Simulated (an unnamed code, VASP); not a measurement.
## BN in VASP and in the unnamed code

Contents of INCAR:

```
PREC = Accurate
ENCUT = 520
EDIFF = 1E-6
ISMEAR = 0
SIGMA = 0.05
LREAL = False
LASPH = True
NELM = 80
ALGO = Normal
ISIF = 2
LWAVE = False
LCHARG = True
GGA = PS
LELF = True
LVHAR = True
NBANDS = 26
```

The input KPOINTS:

```
Automatic mesh
0
Gamma
  6 6 10
```

The input POSCAR:

```
BN
1.0
    4.4972000000      0.0000000000      0.0000000000
    0.0000000000      4.4972000000      0.0000000000
    0.0000000000      0.0000000000      2.2335000000
B N
4 4
Direct
    0.1741337327      0.8258662673      0.5000000000
    0.3258662673      0.3258662673      0.0000000000
    0.6741337327      0.6741337327      0.0000000000
    0.8258662673      0.1741337327      0.5000000000
    0.8123909516      0.8123909516      0.5000000000
    0.3123909516      0.6876090484      0.0000000000
    0.6876090484      0.3123909516      0.0000000000
    0.1876090484      0.1876090484      0.5000000000
```

Input for the unnamed code:

```yaml
crystal:
  lattice:
    - [4.4972, 0.0, 0.0]
    - [0.0, 4.4972, 0.0]
    - [0.0, 0.0, 2.2335]
  atoms:
    - { symbol: B, position: [0.1741337327, 0.8258662673, 0.5] }
    - { symbol: B, position: [0.3258662673, 0.3258662673, 0.0] }
    - { symbol: B, position: [0.6741337327, 0.6741337327, 0.0] }
    - { symbol: B, position: [0.8258662673, 0.1741337327, 0.5] }
    - { symbol: "N", position: [0.8123909516, 0.8123909516, 0.5] }
    - { symbol: "N", position: [0.3123909516, 0.6876090484, 0.0] }
    - { symbol: "N", position: [0.6876090484, 0.3123909516, 0.0] }
    - { symbol: "N", position: [0.1876090484, 0.1876090484, 0.5] }
basis:
  ecutwfc: 520.0
kpoints:
  mp_grid: { grid: [6, 6, 10] }
hamiltonian:
  xc: pbesol
  pseudopotentials: { kind: paw, paw: { folder: soft_1 } }
scf:
  occupations: { method: gaussian, width: 0.05 }
output:
  forces: true
  stress: true
  eigenvalues: true
```

Alike in both runs: task single point; functional PBEsol; k mesh 6 × 6 × 10; occupations gaussian, width 0.05 eV; no spin polarisation.

|  | VASP | unnamed code |
| --- | --- | --- |
| version | VASP 6.6.1 | unnamed code |
| potentials or method | VASP PAW PBE potentials, release 64 (B, N) | scalar-relativistic, plane waves, PAW |
| plane-wave cutoff (eV) | 520 | 520 |
| valence electrons in the cell | 32 | 32 |

```tsv
	VASP	unnamed code	unnamed code less VASP
gap on the k mesh at the Fermi level (eV)	3.66	3.68	+0.016
least direct gap on the mesh (eV)	5.00	5.00	+0.008
rms of the force components (eV/Å)	0.909	0.881	-0.0283
```

VASP's potentials were made for PBE, not for PBEsol, and the unnamed code warns of the same on its side. Atom by atom the forces differ by 0.030 eV/Å (rms over components).

Time and hardware:

- unnamed code: 5.7 s of wall time on 2 threads of an Arm Neoverse N1, started by `dft run input.yaml --threads 2 --pin off --max-ram 4096MiB --backend cpu --events-out ev --progress --plain --runs-dir out`.

Each run was timed once on a shared host, so it is rough. A run may also have computed things that aren't shown. The unnamed code was a development build.
